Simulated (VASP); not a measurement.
# InAs (F-43m) in VASP: single point with PBE

Aim: the single point of InAs with PBE.

Everything below comes from runs of VASP 6.6.1. Logs are shortened: lines on timing, memory, paths and dates and some standing lists are left out, and cuts for length are marked.

### Step 1. The cell of the first run

The structure is cubic, space group F-43m (No. 216). Conventional cell: a = 6.186 Å, b = 6.186 Å, c = 6.186 Å, α = 90.00°, β = 90.00°, γ = 90.00°. In (site symmetry -43m) has 4 As at 2.68 Å within 3.5 Å. Within 3.5 Å of As (site symmetry -43m) lie 4 In at 2.68 Å.

### Step 2. Single point, PBE

Contents of POSCAR:

```
InAs
1.0
    0.0000000000      3.0932301334      3.0932301334
    3.0932301334      0.0000000000      3.0932301334
    3.0932301334      3.0932301334      0.0000000000
In As
1 1
Direct
    0.0000000000      0.0000000000      0.0000000000
    0.2500000000      0.2500000000      0.2500000000
```

Contents of INCAR.step1:

```
PREC     = Accurate       # precision mode
ENCUT    = 400            # plane-wave cutoff, eV
EDIFF    = 1E-6           # SCF threshold, eV
ISMEAR   = 0              # smearing method
SIGMA    = 0.1            # smearing width, eV
LREAL    = F              # projectors in reciprocal space
LASPH    = T              # aspherical terms in the spheres
NELM     = 120            # most SCF steps
ALGO     = Normal         # electronic algorithm
ISIF     = 2              # what is computed and relaxed
LWAVE    = F              # write WAVECAR
LCHARG   = T              # write CHGCAR
GGA      = PE             # functional
NBANDS   = 16             # bands
GGA_COMPAT= F            
NEDOS    = 2001           # points of the DOS
LORBIT   = 11             # projections on sites
```

Contents of KPOINTS.step1:

```
Automatic mesh
0
Gamma
  12 12 12
```

Contents of INCAR.step2:

```
PREC     = Accurate       # precision mode
ENCUT    = 400            # plane-wave cutoff, eV
EDIFF    = 1E-6           # SCF threshold, eV
ISMEAR   = -5             # smearing method
SIGMA    = 0.1            # smearing width, eV
LREAL    = F              # projectors in reciprocal space
LASPH    = T              # aspherical terms in the spheres
NELM     = 120            # most SCF steps
ALGO     = Normal         # electronic algorithm
ISIF     = 2              # what is computed and relaxed
LWAVE    = F              # write WAVECAR
LCHARG   = F              # write CHGCAR
GGA      = PE             # functional
LORBIT   = 10             # projections on sites
NBANDS   = 16             # bands
NEDOS    = 2001           # points of the DOS
ICHARG   = 11             # starting density
GGA_COMPAT= F
```

Contents of KPOINTS.step2:

```
Automatic mesh
0
Gamma
  18 18 18
```

Potentials or basis: VASP PAW PBE potentials, release 64 (In_d, As).

Launch:

```bash
> cat potpaw_PBE.64/In_d/POTCAR potpaw_PBE.64/As/POTCAR > POTCAR
> cp INCAR.step1 INCAR
> cp KPOINTS.step1 KPOINTS
> mpirun -np 1 vasp_std > vasp.out
> cp INCAR.step2 INCAR
> cp KPOINTS.step2 KPOINTS
> mpirun -np 1 vasp_std > vasp.out
```

OUTCAR:

```text
PREC = Accurate
   ENCUT = 400
   EDIFF = 1E-6
   ISMEAR = -5
   LREAL = F
   LASPH = T
   NELM = 120
   ISIF = 2
   GGA = PE
   LORBIT = 10
   ICHARG = 11

 ion  position               nearest neighbor table
   1  0.000  0.000  0.000-   2 2.68   2 2.68   2 2.68   2 2.68
   2  0.250  0.250  0.250-   1 2.68   1 2.68   1 2.68   1 2.68

  LATTYP: Found a face centered cubic cell.
 ALAT       =     6.1864602668

  Lattice vectors:

 A1 = (   0.0000000000,   3.0932301334,   3.0932301334)
 A2 = (   3.0932301334,   0.0000000000,   3.0932301334)
 A3 = (   3.0932301334,   3.0932301334,   0.0000000000)

Analysis of symmetry for initial positions (statically):
=====================================================================
 Subroutine PRICEL returns:
 Original cell was already a primitive cell.

 Routine SETGRP: Setting up the symmetry group for a
 face centered cubic supercell.

 Subroutine GETGRP returns: Found 24 space group operations
 (whereof 24 operations were pure point group operations)
 out of a pool of 48 trial point group operations.

The static configuration has the point symmetry T_d .

Analysis of symmetry for dynamics (positions and initial velocities):
=====================================================================
 Subroutine PRICEL returns:
 Original cell was already a primitive cell.

 Routine SETGRP: Setting up the symmetry group for a
 face centered cubic supercell.

 Subroutine GETGRP returns: Found 24 space group operations
 (whereof 24 operations were pure point group operations)
 out of a pool of 48 trial point group operations.

The dynamic configuration has the point symmetry T_d .

 Subroutine INISYM returns: Found 24 space group operations
 (whereof 24 operations are pure point group operations),
 and found     1 'primitive' translations

----------------------------------------------------------------------------------------

                                     Primitive cell

  volume of cell :      59.1925

  direct lattice vectors                    reciprocal lattice vectors
     0.000000000  3.093230133  3.093230133    -0.161643324  0.161643324  0.161643324
     3.093230133  0.000000000  3.093230133     0.161643324 -0.161643324  0.161643324
     3.093230133  3.093230133  0.000000000     0.161643324  0.161643324 -0.161643324

  length of vectors
     4.374488006  4.374488006  4.374488006     0.279974450  0.279974450  0.279974450

  position of ions in fractional coordinates (direct lattice)
     0.000000000  0.000000000  0.000000000
     0.250000000  0.250000000  0.250000000

  ion indices of the primitive-cell ions
   primitive index   ion index
                 1           1
                 2           2

----------------------------------------------------------------------------------------

 KPOINTS: Automatic mesh

Automatic generation of k-mesh.
 Grid dimensions read from file:
 generate k-points for:   18   18   18

 Generating k-lattice:

  Cartesian coordinates                     Fractional coordinates (reciprocal lattice)
    -0.008980185  0.008980185  0.008980185     0.055555556  0.000000000  0.000000000
     0.008980185 -0.008980185  0.008980185     0.000000000  0.055555556  0.000000000
     0.008980185  0.008980185 -0.008980185     0.000000000  0.000000000  0.055555556

  Length of vectors
     0.015554136  0.015554136  0.015554136

  Shift w.r.t. Gamma in fractional coordinates (k-lattice)
     0.000000000  0.000000000  0.000000000

 TETIRR: Found    806 inequivalent tetrahedra from    34992

 Subroutine IBZKPT returns following result:
 ===========================================

 Found    195 irreducible k-points:

 Following reciprocal coordinates:
            Coordinates               Weight
  0.000000  0.000000  0.000000      1.000000
  0.055556  0.000000  0.000000      8.000000
  0.111111  0.000000  0.000000      8.000000
  0.166667  0.000000  0.000000      8.000000
  0.222222  0.000000  0.000000      8.000000
  0.277778  0.000000  0.000000      8.000000
[... 16 lines left out ...]
 -0.277778  0.055556  0.000000     24.000000
 -0.222222  0.055556  0.000000     24.000000
 [... further k-points ...]
   k-points           NKPTS =    195   k-points in BZ     NKDIM =    195   number of bands    NBANDS=     16
   number of dos      NEDOS =   2001   number of ions     NIONS =      2
   total plane-waves  NPLWV =  27000
   dimension x,y,z NGX =    30 NGY =   30 NGZ =   30
   dimension x,y,z NGXF=    60 NGYF=   60 NGZF=   60
   ions per type =               1   1
   NGX,Y,Z   is equivalent  to a cutoff of  11.40, 11.40, 11.40 a.u.
   NGXF,Y,Z  is equivalent  to a cutoff of  22.80, 22.80, 22.80 a.u.
 SYSTEM =  unknown system
   PREC   = accura    normal or accurate (medium, high low for compatibility)
   ISTART =      0    job   : 0-new  1-cont  2-samecut
   ICHARG =     11    charge: 1-file 2-atom 10-const
   ISPIN  =      1    spin polarized calculation?
   LNONCOLLINEAR =      F non collinear calculations
   LSORBIT =      F    spin-orbit coupling
   LASPH  =      T    aspherical Exc in radial PAW
   ENCUT  =  400.0 eV  29.40 Ry    5.42 a.u.   7.13  7.13  7.13*2*pi/ulx,y,z
   NELM   =    120;   NELMIN=  2; NELMDL=  0     # of ELM steps
   EDIFF  = 0.1E-05   stopping-criterion for ELM
   LREAL  =      F    real-space projection
   EDIFFG = 0.1E-04   stopping-criterion for IOM
   NSW    =      0    number of steps for IOM
   IBRION =     -1    ionic relax: 0-MD 1-quasi-New 2-CG
   NFREE  =      0    steps in history (QN), initial steepest desc. (CG)
   ISIF   =      2    stress and relaxation
   ISYM   =      2    0-nonsym 1-usesym 2-fastsym
   POTIM  = 0.5000    time-step for ionic-motion
   TEBEG  =    0.0;   TEEND  =   0.0 temperature during run
   PSTRESS=    0.0 pullay stress
   NELECT =      18.0000    total number of electrons
   NUPDOWN=      -1.0000    fix difference up-down
   EMIN   =  10.00;   EMAX   =-10.00  energy-range for DOS
   EFERMI =   0.00;   METHOD = LEGACY
   ISMEAR =    -5;   SIGMA  =   0.10  broadening in eV -4-tet -1-fermi 0-gaus
   EFERMI_NEDOS =   21; number of points for ismear=-14 and -15
   IALGO  =     38    algorithm
   IMIX   =      4    mixing-type and parameters
     AMIX     =   0.40;   BMIX     =  1.00
     AMIX_MAG =   1.60;   BMIX_MAG =  1.00
  volume/ion in A,a.u.               =      29.60       199.73
  Fermi-wavevector in a.u.,A,eV,Ry     =   1.100889  2.080378 16.489663  1.211956
  Thomas-Fermi vector in A             =   2.237307
   LORBIT       =     10    0 simple, 1 ext, 2 COOP (PROOUT), +10 PAW based schemes
   GGA     = PE    functional components
   LHFCALC =     F    Hartree Fock is set to
   AEXX    =    0.0000 exact exchange contribution
   IVDW    =     0    specifies the selected vdW correction
   LEPSILON=     F    determine dielectric tensor
   LRPA    =     F    only Hartree local field effects (RPA)
 non-spin polarized calculation
 Fermi weights with tetrahedron method with Bloechl corrections
  energy-cutoff  :      400.00
  volume of cell :       59.19
 maximum number of plane-waves:      1090
 NGX is ok and might be reduce to    30

 number of electron      18.0000004 magnetization

 Free energy of the ion-electron system (eV)
  ---------------------------------------------------
  ext. energy  EPLUGINS =         0.00000000
  ---------------------------------------------------
  free energy    TOTEN  =        -7.71976882 eV

  energy without entropy =       -7.71976882  energy(sigma->0) =       -7.71976882

 E-fermi :   3.8424     XC(G=0):  -8.7963

 val. band max:        3.8412888401   @ k =   0.0000   0.0000   0.0000
 cond. band min:       3.8412891600   @ k =   0.0000   0.0000   0.0000
 fundamental gap:      0.0000003198
 Fermi energy:         3.8423813318

 k-point     1 :       0.0000    0.0000    0.0000
  band No.  band energies     occupation
      1     -10.4262      2.00000
      2     -10.4262      2.00000
      3     -10.4262      2.00000
      4     -10.3247      2.00000
      5     -10.3247      2.00000
      6      -7.6005      2.00000
[... 8 lines left out ...]
     15      13.3464      0.00000
     16      13.3464      0.00000

 k-point     2 :       0.0556    0.0000    0.0000
  band No.  band energies     occupation
      1     -10.4292      2.00000
      2     -10.4252      2.00000
      3     -10.4252      2.00000
      4     -10.3247      2.00000
      5     -10.3247      2.00000
      6      -7.5719      2.00000
[... 8 lines left out ...]
     15      13.0418      0.00000
     16      13.0419      0.00000

 k-point     3 :       0.1111    0.0000    0.0000
  band No.  band energies     occupation
      1     -10.4378      2.00000
      2     -10.4225      2.00000
      3     -10.4225      2.00000
      4     -10.3248      2.00000
      5     -10.3248      2.00000
      6      -7.4877      2.00000
[... 8 lines left out ...]
     15      12.6312      0.00000
     16      12.6312      0.00000

 k-point     4 :       0.1667    0.0000    0.0000
  band No.  band energies     occupation
      1     -10.4508      2.00000
      2     -10.4185      2.00000
      3     -10.4185      2.00000
      4     -10.3246      2.00000
      5     -10.3246      2.00000
      6      -7.3522      2.00000
[... 8 lines left out ...]
     15      12.3502      0.00000
     16      12.3502      0.00000
[... 324 lines left out ...]
 k-point    22 :      -0.3333    0.0556    0.0000
  band No.  band energies     occupation
      1     -10.5028      2.00000
      2     -10.4045      2.00000
      3     -10.4033      2.00000
      4     -10.3230      2.00000
      5     -10.3200      2.00000
      6      -6.6501      2.00000
[... 8 lines left out ...]
     15      12.5369      0.00000
     16      13.4916      0.00000

 k-point    23 :      -0.2778    0.0556    0.0000
  band No.  band energies     occupation
      1     -10.4893      2.00000
      2     -10.4082      2.00000
      3     -10.4062      2.00000
      4     -10.3247      2.00000
      5     -10.3212      2.00000
      6      -6.8682      2.00000
[... 8 lines left out ...]
     15      12.1157      0.00000
     16      13.0541      0.00000

 k-point    24 :      -0.2222    0.0556    0.0000
  band No.  band energies     occupation
      1     -10.4740      2.00000
      2     -10.4126      2.00000
      3     -10.4101      2.00000
      4     -10.3258      2.00000
      5     -10.3223      2.00000
      6      -7.0833      2.00000
[... 8 lines left out ...]
     15      12.1640      0.00000
     16      12.8457      0.00000

 [... further k-points ...]

------------------------ aborting loop because EDIFF is reached ----------------------------------------

  FORCE on cell =-STRESS in cart. coord.  units (eV):
  Direction    XX          YY          ZZ          XY          YZ          ZX
  --------------------------------------------------------------------------------------
  -------------------------------------------------------------------------------------
  Total        0.0125111      0.0125111      0.0125111      0.0000000      0.0000000      0.0000000
  in kB        0.3386416      0.3386416      0.3386416      0.0000000      0.0000000      0.0000000
  external PRESSURE =       0.3386416 kB  Pullay stress =       0.0000000 kB

 VOLUME and BASIS-vectors are now :
 -----------------------------------------------------------------------------
  energy-cutoff  :      400.00
  volume of cell :       59.19
      direct lattice vectors                 reciprocal lattice vectors
     0.000000000  3.093230133  3.093230133    -0.161643324  0.161643324  0.161643324
     3.093230133  0.000000000  3.093230133     0.161643324 -0.161643324  0.161643324
     3.093230133  3.093230133  0.000000000     0.161643324  0.161643324 -0.161643324

 POSITION                                       TOTAL-FORCE (eV/Angst)
 -----------------------------------------------------------------------------------
      0.00000      0.00000      0.00000         0.000000      0.000000      0.000000
      1.54662      1.54662      1.54662        -0.000000     -0.000000     -0.000000
 -----------------------------------------------------------------------------------
    total drift:                                0.000000      0.000000      0.000000

  FREE ENERGIE OF THE ION-ELECTRON SYSTEM (eV)
  ---------------------------------------------------
  free  energy   TOTEN  =        -7.7197688245 eV

  energy  without entropy=       -7.7197688245  energy(sigma->0) =       -7.71976882

 total charge

# of ion       s       p       d       tot
------------------------------------------
    1        0.850   0.670   9.880  11.400
    2        1.226   1.526   0.019   2.771
--------------------------------------------------
tot          2.076   2.196   9.899  14.171
```

It took 3.4 min on 1 thread of Intel Xeon 8481C, shared host; peak memory 0.26 GiB.

What came out:

```
Valence electrons inside the program's atomic spheres : In 11.40; As 2.77
```

Caveat: spin-orbit coupling is left out, which moves the levels of the heavy elements.
